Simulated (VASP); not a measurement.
Set up this calculation in VASP 6.6.1, as the native input.

```
Task                   : relaxation of cell and atoms
Functional             : PBE
Potentials or basis    : VASP PAW PBE potentials, release 64 (Co, H)
Cutoff                 : 600 eV
k mesh                 : 20 × 20 × 20
Occupations            : gaussian, width 0.1 eV
Spin                   : no spin polarisation
Dipole correction      : no
Further INCAR settings : ALGO = Normal; EDIFF = 1e-06; IBRION = 2; EDIFFG = -0.01; NSW = 100; ISIF = 3
```

The structure of CoH3 lies in POSCAR:

```
CoH3
1.0
    0.0000000000      2.0823481189      2.0823481189
    2.0823481189      0.0000000000      2.0823481189
    2.0823481189      2.0823481189      0.0000000000
Co H
1 3
Direct
    0.0000000000      0.0000000000      0.0000000000
    0.2500000000      0.2500000000      0.2500000000
    0.7500000000      0.7500000000      0.7500000000
    0.5000000000      0.5000000000      0.5000000000
```

The cell was generated, and may not be a known phase.

These files were run (other wordings do the same):

INCAR

```
SYSTEM = CoH3
PREC     = Accurate       ! precision mode
ENCUT    = 600            ! plane-wave cutoff, eV
EDIFF    = 1E-6           ! SCF threshold, eV
ISMEAR   = 0              ! smearing method
SIGMA    = 0.1            ! smearing width, eV
LREAL    = .False.        ! projectors in reciprocal space
LASPH    = .True.         ! aspherical terms in the spheres
NELM     = 100            ! most SCF steps
ALGO     = Normal         ! electronic algorithm
ISIF     = 3              ! what is computed and relaxed
LWAVE    = .False.        ! write WAVECAR
LCHARG   = .False.        ! write CHGCAR
GGA      = PE             ! functional
IBRION   = 2              ! ionic algorithm
NSW      = 100            ! ionic steps
EDIFFG   = -0.01          ! ionic threshold
```

KPOINTS

```
regular mesh
0
Gamma
  20 20 20
  0 0 0
```

Potentials or basis: VASP PAW PBE potentials, release 64 (Co, H).

Run with:

```console
$ cat potpaw_PBE.64/Co/POTCAR potpaw_PBE.64/H/POTCAR > POTCAR
$ mpirun -np 1 vasp_std > vasp.out
```

Results of the run:

* Pressure after relaxing: -0.1 GPa
* Band gap on the k mesh: zero (bands 6 and 7 overlap by 0.19 eV)

Caveat: the relaxation stopped at its first step, so nothing moved; the run has no spin polarisation.

Run time: 15 s on 1 thread of Intel(R) Xeon(R) 6975P-C (Granite Rapids) (shared host), peak memory 0.19 GiB.
